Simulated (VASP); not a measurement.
# Os (Im-3m) in VASP: notebook

Runs on Os. Level: LDA. Tasks: single point, relaxation of cell and atoms.

All numbers are computed with VASP 6.6.1; they aren't measurements. Logs are shortened: lines on timing, memory, paths and dates and some standing lists are left out, and cuts for length are marked.

## 1. The cell of the first run

The structure is cubic, space group Im-3m (No. 229). The conventional cell has a = 3.037 Å, b = 3.037 Å, c = 3.037 Å, α = 90.00°, β = 90.00°, γ = 90.00°. Within 3.5 Å of Os (site symmetry m-3m) lie 14 Os at 2.63 to 3.04 Å.

This isn't the form of Os at room conditions, which is hcp.

## 2. Single point, LDA

Contents of INCAR:

```
ALGO = Normal
EDIFF = 1E-6
ENCUT = 600
GGA = CA
GGA_COMPAT = F
ISIF = 2
ISMEAR = 0
LASPH = T
LCHARG = F
LREAL = F
LWAVE = F
NBANDS = 10
NELM = 120
PREC = Accurate
SIGMA = 0.1
```

Contents of KPOINTS:

```
k-points
0
Gamma
  8 8 8
```

Contents of POSCAR:

```
Os
1.0
   -1.5182944859      1.5182944859      1.5182944859
    1.5182944859     -1.5182944859      1.5182944859
    1.5182944859      1.5182944859     -1.5182944859
Os
1
Direct
    0.0000000000      0.0000000000      0.0000000000
```

Potentials or basis: VASP PAW LDA potentials, release 64 (Os).

The run is started by

```
> cat potpaw_LDA.64/Os/POTCAR > POTCAR
> mpirun -np 1 vasp_std > vasp.out
```

OUTCAR:

```text
EDIFF = 1E-6
   ENCUT = 600
   GGA = CA
   ISIF = 2
   ISMEAR = 0
   LASPH = T
   LREAL = F
   NELM = 120
   PREC = Accurate

 ion  position               nearest neighbor table
   1  0.000  0.000  0.000-

  LATTYP: Found a body centered cubic cell.
 ALAT       =     3.0365889718

  Lattice vectors:

 A1 = (  -1.5182944859,   1.5182944859,   1.5182944859)
 A2 = (   1.5182944859,  -1.5182944859,   1.5182944859)
 A3 = (   1.5182944859,   1.5182944859,  -1.5182944859)

Analysis of symmetry for initial positions (statically):
=====================================================================
 Subroutine PRICEL returns:
 Original cell was already a primitive cell.

 Routine SETGRP: Setting up the symmetry group for a
 body centered cubic supercell.

 Subroutine GETGRP returns: Found 48 space group operations
 (whereof 48 operations were pure point group operations)
 out of a pool of 48 trial point group operations.

The static configuration has the point symmetry O_h .

Analysis of symmetry for dynamics (positions and initial velocities):
=====================================================================
 Subroutine PRICEL returns:
 Original cell was already a primitive cell.

 Routine SETGRP: Setting up the symmetry group for a
 body centered cubic supercell.

 Subroutine GETGRP returns: Found 48 space group operations
 (whereof 48 operations were pure point group operations)
 out of a pool of 48 trial point group operations.

The dynamic configuration has the point symmetry O_h .

 Subroutine INISYM returns: Found 48 space group operations
 (whereof 48 operations are pure point group operations),
 and found     1 'primitive' translations

----------------------------------------------------------------------------------------

                                     Primitive cell

  volume of cell :      14.0000

  direct lattice vectors                    reciprocal lattice vectors
    -1.518294486  1.518294486  1.518294486     0.000000000  0.329316878  0.329316878
     1.518294486 -1.518294486  1.518294486     0.329316878  0.000000000  0.329316878
     1.518294486  1.518294486 -1.518294486     0.329316878  0.329316878  0.000000000

  length of vectors
     2.629763190  2.629763190  2.629763190     0.465724395  0.465724395  0.465724395

  position of ions in fractional coordinates (direct lattice)
     0.000000000  0.000000000  0.000000000

  ion indices of the primitive-cell ions
   primitive index   ion index
                 1           1

----------------------------------------------------------------------------------------

 KPOINTS: k-points

Automatic generation of k-mesh.
 Grid dimensions read from file:
 generate k-points for:    8    8    8

 Generating k-lattice:

  Cartesian coordinates                     Fractional coordinates (reciprocal lattice)
     0.000000000  0.041164610  0.041164610     0.125000000  0.000000000  0.000000000
     0.041164610  0.000000000  0.041164610     0.000000000  0.125000000  0.000000000
     0.041164610  0.041164610  0.000000000     0.000000000  0.000000000  0.125000000

  Length of vectors
     0.058215549  0.058215549  0.058215549

  Shift w.r.t. Gamma in fractional coordinates (k-lattice)
     0.000000000  0.000000000  0.000000000

 Subroutine IBZKPT returns following result:
 ===========================================

 Found     29 irreducible k-points:

 Following reciprocal coordinates:
            Coordinates               Weight
  0.000000  0.000000  0.000000      1.000000
  0.125000  0.000000  0.000000     12.000000
  0.250000  0.000000  0.000000     12.000000
  0.375000  0.000000  0.000000     12.000000
  0.500000  0.000000  0.000000      6.000000
  0.125000  0.125000  0.000000     24.000000
[... 16 lines left out ...]
 -0.250000  0.250000  0.250000      6.000000
 -0.375000  0.375000  0.250000     24.000000
 [... further k-points ...]
   k-points           NKPTS =     29   k-points in BZ     NKDIM =     29   number of bands    NBANDS=     10
   number of dos      NEDOS =    301   number of ions     NIONS =      1
   total plane-waves  NPLWV =  13824
   dimension x,y,z NGX =    24 NGY =   24 NGZ =   24
   dimension x,y,z NGXF=    48 NGYF=   48 NGZF=   48
   ions per type =               1
   NGX,Y,Z   is equivalent  to a cutoff of  15.17, 15.17, 15.17 a.u.
   NGXF,Y,Z  is equivalent  to a cutoff of  30.34, 30.34, 30.34 a.u.
 SYSTEM =  unknown system
   PREC   = accura    normal or accurate (medium, high low for compatibility)
   ISTART =      0    job   : 0-new  1-cont  2-samecut
   ICHARG =      2    charge: 1-file 2-atom 10-const
   ISPIN  =      1    spin polarized calculation?
   LNONCOLLINEAR =      F non collinear calculations
   LSORBIT =      F    spin-orbit coupling
   LASPH  =      T    aspherical Exc in radial PAW
   ENCUT  =  600.0 eV  44.10 Ry    6.64 a.u.   5.25  5.25  5.25*2*pi/ulx,y,z
   NELM   =    120;   NELMIN=  2; NELMDL= -5     # of ELM steps
   EDIFF  = 0.1E-05   stopping-criterion for ELM
   LREAL  =      F    real-space projection
   EDIFFG = 0.1E-04   stopping-criterion for IOM
   NSW    =      0    number of steps for IOM
   IBRION =     -1    ionic relax: 0-MD 1-quasi-New 2-CG
   NFREE  =      0    steps in history (QN), initial steepest desc. (CG)
   ISIF   =      2    stress and relaxation
   ISYM   =      2    0-nonsym 1-usesym 2-fastsym
   POTIM  = 0.5000    time-step for ionic-motion
   TEBEG  =    0.0;   TEEND  =   0.0 temperature during run
   PSTRESS=    0.0 pullay stress
   NELECT =       8.0000    total number of electrons
   NUPDOWN=      -1.0000    fix difference up-down
   EMIN   =  10.00;   EMAX   =-10.00  energy-range for DOS
   EFERMI =   0.00;   METHOD = LEGACY
   ISMEAR =     0;   SIGMA  =   0.10  broadening in eV -4-tet -1-fermi 0-gaus
   EFERMI_NEDOS =   21; number of points for ismear=-14 and -15
   IALGO  =     38    algorithm
   IMIX   =      4    mixing-type and parameters
     AMIX     =   0.40;   BMIX     =  1.00
     AMIX_MAG =   1.60;   BMIX_MAG =  1.00
  volume/ion in A,a.u.               =      14.00        94.48
  Fermi-wavevector in a.u.,A,eV,Ry     =   1.358508  2.567208 25.110144  1.845544
  Thomas-Fermi vector in A             =   2.485335
   LORBIT       =      0    0 simple, 1 ext, 2 COOP (PROOUT), +10 PAW based schemes
   GGA     = CA    functional components
   LHFCALC =     F    Hartree Fock is set to
   AEXX    =    0.0000 exact exchange contribution
   IVDW    =     0    specifies the selected vdW correction
   LEPSILON=     F    determine dielectric tensor
   LRPA    =     F    only Hartree local field effects (RPA)
 non-spin polarized calculation
 Gauss-broadening in eV      SIGMA  =   0.10
  energy-cutoff  :      600.00
  volume of cell :       14.00
 maximum number of plane-waves:       484
 NGX is ok and might be reduce to    24

 number of electron       8.0000000 magnetization

 Free energy of the ion-electron system (eV)
  ---------------------------------------------------
  ext. energy  EPLUGINS =         0.00000000
  ---------------------------------------------------
  free energy    TOTEN  =       -11.73989364 eV

  energy without entropy =      -11.73294203  energy(sigma->0) =      -11.73641783

 E-fermi :   9.7156     XC(G=0): -14.1658

 val. band max:        9.6015673640   @ k =   0.1250   0.0000   0.0000
 cond. band min:       9.7577534399   @ k =   0.2500   0.1250   0.1250
 fundamental gap:      0.1561860758
 Fermi energy:         9.7155746421

 k-point     1 :       0.0000    0.0000    0.0000
  band No.  band energies     occupation
      1      -1.4850      2.00000
      2       6.1461      2.00000
      3       6.1461      2.00000
      4       6.1461      2.00000
      5       9.5713      1.95867
      6       9.5713      1.95867
      7      25.9741      0.00000
      8      25.9741      0.00000
      9      25.9741      0.00000
     10      38.3595      0.00000

 k-point     2 :       0.1250    0.0000    0.0000
  band No.  band energies     occupation
      1      -0.7348      2.00000
      2       5.7694      2.00000
      3       6.0759      2.00000
      4       6.8661      2.00000
      5       9.1177      2.00000
      6       9.6016      1.89310
      7      26.4048      0.00000
      8      27.1864      0.00000
      9      27.2209      0.00000
     10      34.2653      0.00000

 k-point     3 :       0.2500    0.0000    0.0000
  band No.  band energies     occupation
      1       0.9635      2.00000
      2       4.9606      2.00000
      3       5.9195      2.00000
      4       8.8754      2.00000
      5       8.9725      2.00000
      6       9.7628      0.50429
      7      25.6124      0.00000
      8      26.3075      0.00000
      9      30.5584      0.00000
     10      33.4244      0.00000

 k-point     4 :       0.3750    0.0000    0.0000
  band No.  band energies     occupation
      1       1.7156      2.00000
      2       4.2582      2.00000
      3       7.4548      2.00000
      4       9.4831      1.99899
      5      10.0707      0.00000
      6      11.5603      0.00000
      7      21.7508      0.00000
      8      23.2687      0.00000
      9      29.6165      0.00000
     10      35.0290      0.00000

 k-point     5 :       0.5000    0.0000    0.0000
  band No.  band energies     occupation
      1       1.6382      2.00000
      2       3.9913      2.00000
      3       9.4404      1.99990
      4       9.5607      1.97147
      5      10.2539      0.00000
      6      13.1001      0.00000
      7      19.1136      0.00000
      8      22.2302      0.00000
      9      27.1397      0.00000
     10      34.3610      0.00000

 k-point     6 :       0.1250    0.1250    0.0000
  band No.  band energies     occupation
      1       0.5698      2.00000
      2       5.3934      2.00000
      3       5.5166      2.00000
      4       8.4206      2.00000
      5       8.6642      2.00000
      6       9.8732      0.02577
      7      27.0042      0.00000
      8      27.1037      0.00000
      9      28.5639      0.00000
     10      32.3759      0.00000
[... 183 lines left out ...]
 k-point    21 :      -0.3750   -0.3750    0.1250
  band No.  band energies     occupation
      1       4.4039      2.00000
      2       4.4039      2.00000
      3       4.4120      2.00000
      4      10.2638      0.00000
      5      10.2638      0.00000
      6      17.6612      0.00000
      7      19.7014      0.00000
      8      19.7014      0.00000
      9      31.4670      0.00000
     10      31.4684      0.00000

 k-point    22 :       0.2500    0.2500    0.2500
  band No.  band energies     occupation
      1       4.8345      2.00000
      2       4.8345      2.00000
      3       4.8345      2.00000
      4      10.3855      0.00000
      5      10.3855      0.00000
      6      15.7201      0.00000
      7      21.0825      0.00000
      8      21.0825      0.00000
      9      21.0825      0.00000
     10      38.0312      0.00000

 k-point    23 :      -0.2500    0.2500    0.2500
  band No.  band energies     occupation
      1       3.0011      2.00000
      2       4.9955      2.00000
      3       7.0437      2.00000
      4       7.0437      2.00000
      5       8.7085      2.00000
      6      10.9914      0.00000
      7      24.9389      0.00000
      8      29.0882      0.00000
      9      29.0882      0.00000
     10      29.8716      0.00000

 k-point    24 :      -0.3750    0.3750    0.2500
  band No.  band energies     occupation
      1       3.4132      2.00000
      2       4.0753      2.00000
      3       7.0470      2.00000
      4       7.9189      2.00000
      5      10.9851      0.00000
      6      12.5399      0.00000
      7      22.7581      0.00000
      8      25.5692      0.00000
      9      27.3066      0.00000
     10      30.9827      0.00000

 [... further k-points ...]

------------------------ aborting loop because EDIFF is reached ----------------------------------------

  FORCE on cell =-STRESS in cart. coord.  units (eV):
  Direction    XX          YY          ZZ          XY          YZ          ZX
  --------------------------------------------------------------------------------------
  -------------------------------------------------------------------------------------
  Total        0.4576346      0.4576346      0.4576346      0.0000000      0.0000000     -0.0000000
  in kB       52.3722738     52.3722738     52.3722738      0.0000000      0.0000000     -0.0000000
  external PRESSURE =      52.3722738 kB  Pullay stress =       0.0000000 kB

 VOLUME and BASIS-vectors are now :
 -----------------------------------------------------------------------------
  energy-cutoff  :      600.00
  volume of cell :       14.00
      direct lattice vectors                 reciprocal lattice vectors
    -1.518294486  1.518294486  1.518294486     0.000000000  0.329316878  0.329316878
     1.518294486 -1.518294486  1.518294486     0.329316878  0.000000000  0.329316878
     1.518294486  1.518294486 -1.518294486     0.329316878  0.329316878  0.000000000

 POSITION                                       TOTAL-FORCE (eV/Angst)
 -----------------------------------------------------------------------------------
      0.00000      0.00000      0.00000        -0.000000     -0.000000      0.000000
 -----------------------------------------------------------------------------------
    total drift:                               -0.000000      0.000000      0.000000

  FREE ENERGIE OF THE ION-ELECTRON SYSTEM (eV)
  ---------------------------------------------------
  free  energy   TOTEN  =       -11.7398936359 eV

  energy  without entropy=      -11.7329420335  energy(sigma->0) =      -11.73641783
```

It took 4.2 s on 1 thread of Intel Xeon 8259CL, shared host; peak memory 0.13 GiB.

Results:

* Free energy: -11.7399 eV
* Pressure: 5.2 GPa
* Band gap on the k mesh: zero (bands 4 and 5 overlap by 4.28 eV)

Levels at points of the mesh, in eV from the Fermi level:
```tsv
k point	band 2	band 3	band 4	band 5	band 6	band 7
(0.00, 0.00, 0.00)	-3.57	-3.57	-3.57	-0.14	-0.14	16.26
(0.50, 0.00, 0.00)	-5.72	-0.28	-0.15	0.54	3.38	9.40
(0.50, 0.50, 0.50)	-7.72	2.50	2.50	2.50	8.08	8.08
```

Caveat: the k points lie up to 0.37 Å⁻¹ apart, too coarse for converged energies and pressures of a metal; spin-orbit coupling is left out, which moves the levels of the heavy elements.

## 3. Single point, LDA

This run uses another cell than the first one, of 14.15 Å³/atom.

Contents of INCAR:

```
SYSTEM = Os
PREC = Accurate ; ENCUT = 600
EDIFF = 1E-6 ; ISMEAR = 0
SIGMA = 0.1 ; LREAL = .FALSE.
LASPH = .TRUE. ; NELM = 120
ALGO = Normal ; ISIF = 2
LWAVE = .FALSE. ; LCHARG = .FALSE.
GGA = CA ; NBANDS = 10
GGA_COMPAT = .FALSE.
```

Contents of KPOINTS:

```
Automatic mesh
0
G
  16 16 16
  0 0 0
```

Contents of POSCAR:

```
Os
1.0
   -1.5235621305      1.5235621305      1.5235621305
    1.5235621305     -1.5235621305      1.5235621305
    1.5235621305      1.5235621305     -1.5235621305
Os
1
Direct
    0.0000000000      0.0000000000      0.0000000000
```

Potentials or basis: VASP PAW LDA potentials, release 64 (Os).

The run is started by

```
> cat potpaw_LDA.64/Os/POTCAR > POTCAR
> mpirun -np 1 vasp_std > vasp.out
```

Wall time 14 s (1 thread of Intel Xeon 8259CL, shared host); peak memory 0.15 GiB.

The run converged. Its results:

* Free energy: -11.7232 eV
* Pressure: 1.3 GPa
* Band gap on the k mesh: zero (bands 4 and 5 overlap by 4.60 eV)

Levels at points of the mesh, in eV from the Fermi level:
| k point | band 1 | band 2 | band 3 | band 4 | band 5 | band 6 | band 7 | band 8 | band 9 |
| --- | --- | --- | --- | --- | --- | --- | --- | --- | --- |
| (0.00, 0.00, 0.00) | -11.06 | -3.47 | -3.47 | -3.47 | -0.11 | -0.11 | 16.29 | 16.29 | 16.29 |
| (0.50, 0.00, 0.00) | -7.93 | -5.60 | -0.24 | -0.11 | 0.56 | 3.37 | 9.30 | 12.54 | 17.34 |
| (0.50, 0.50, 0.50) | -7.57 | -7.57 | 2.50 | 2.50 | 2.50 | 8.06 | 8.06 | 8.06 | 15.79 |

Caveat: spin-orbit coupling is left out, which moves the levels of the heavy elements.

## 4. Single point, LDA

This run uses another cell than the first one, of 14.18 Å³/atom.

Contents of INCAR:

```
PREC = Accurate
ENCUT = 600
EDIFF = 1E-6
ISMEAR = -1
SIGMA = 0.15
LREAL = F
LASPH = T
NELM = 120
ALGO = Normal
ISIF = 2
LWAVE = F
LCHARG = F
GGA = CA
NBANDS = 10
GGA_COMPAT = F
```

Contents of KPOINTS:

```
regular mesh
0
Gamma
  16 16 16
```

Contents of POSCAR:

```
Os
1.0
   -1.5246621306      1.5246621306      1.5246621306
    1.5246621306     -1.5246621306      1.5246621306
    1.5246621306      1.5246621306     -1.5246621306
Os
1
Direct
    0.0000000000      0.0000000000      0.0000000000
```

Potentials or basis: VASP PAW LDA potentials, release 64 (Os).

The run is started by

```
> cat potpaw_LDA.64/Os/POTCAR > POTCAR
> mpirun -np 1 vasp_std > vasp.out
```

OUTCAR:

```text
PREC = Accurate
   ENCUT = 600
   EDIFF = 1E-6
   ISMEAR = -1
   LREAL = F
   LASPH = T
   NELM = 120
   ISIF = 2
   GGA = CA

 ion  position               nearest neighbor table
   1  0.000  0.000  0.000-

  LATTYP: Found a body centered cubic cell.
 ALAT       =     3.0493242612

  Lattice vectors:

 A1 = (  -1.5246621306,   1.5246621306,   1.5246621306)
 A2 = (   1.5246621306,  -1.5246621306,   1.5246621306)
 A3 = (   1.5246621306,   1.5246621306,  -1.5246621306)

[... 489 lines left out ...]
     10      31.0610      0.00000

 [... further k-points ...]

------------------------ aborting loop because EDIFF is reached ----------------------------------------

  FORCE on cell =-STRESS in cart. coord.  units (eV):
  Direction    XX          YY          ZZ          XY          YZ          ZX
  --------------------------------------------------------------------------------------
  -------------------------------------------------------------------------------------
  Total        0.1126511      0.1126511      0.1126511      0.0000000      0.0000000     -0.0000000
  in kB       12.7310750     12.7310750     12.7310750      0.0000000      0.0000000     -0.0000000
  external PRESSURE =      12.7310750 kB  Pullay stress =       0.0000000 kB

 VOLUME and BASIS-vectors are now :
 -----------------------------------------------------------------------------
  energy-cutoff  :      600.00
  volume of cell :       14.18
      direct lattice vectors                 reciprocal lattice vectors
    -1.524662131  1.524662131  1.524662131     0.000000000  0.327941509  0.327941509
     1.524662131 -1.524662131  1.524662131     0.327941509  0.000000000  0.327941509
     1.524662131  1.524662131 -1.524662131     0.327941509  0.327941509  0.000000000

 POSITION                                       TOTAL-FORCE (eV/Angst)
 -----------------------------------------------------------------------------------
      0.00000      0.00000      0.00000        -0.000000      0.000000     -0.000000
 -----------------------------------------------------------------------------------
    total drift:                                0.000000      0.000000     -0.000000

  FREE ENERGIE OF THE ION-ELECTRON SYSTEM (eV)
  ---------------------------------------------------
  free  energy   TOTEN  =       -11.7747764675 eV

  energy  without entropy=      -11.6667152762  energy(sigma->0) =      -11.72074587
```

Run time: 15 s. Hardware: 1 thread of Intel Xeon 8259CL, shared host; peak memory 0.15 GiB.

What came out:

- Free energy: -11.7748 eV
- Pressure: 1.3 GPa
- Band gap on the k mesh: zero (bands 4 and 5 overlap by 4.59 eV)

Caveat: spin-orbit coupling is left out, which moves the levels of the heavy elements.

(Continued in part 2 of 2.)

The gap in the log of VASP goes by the Fermi energy; the results here count the filled bands.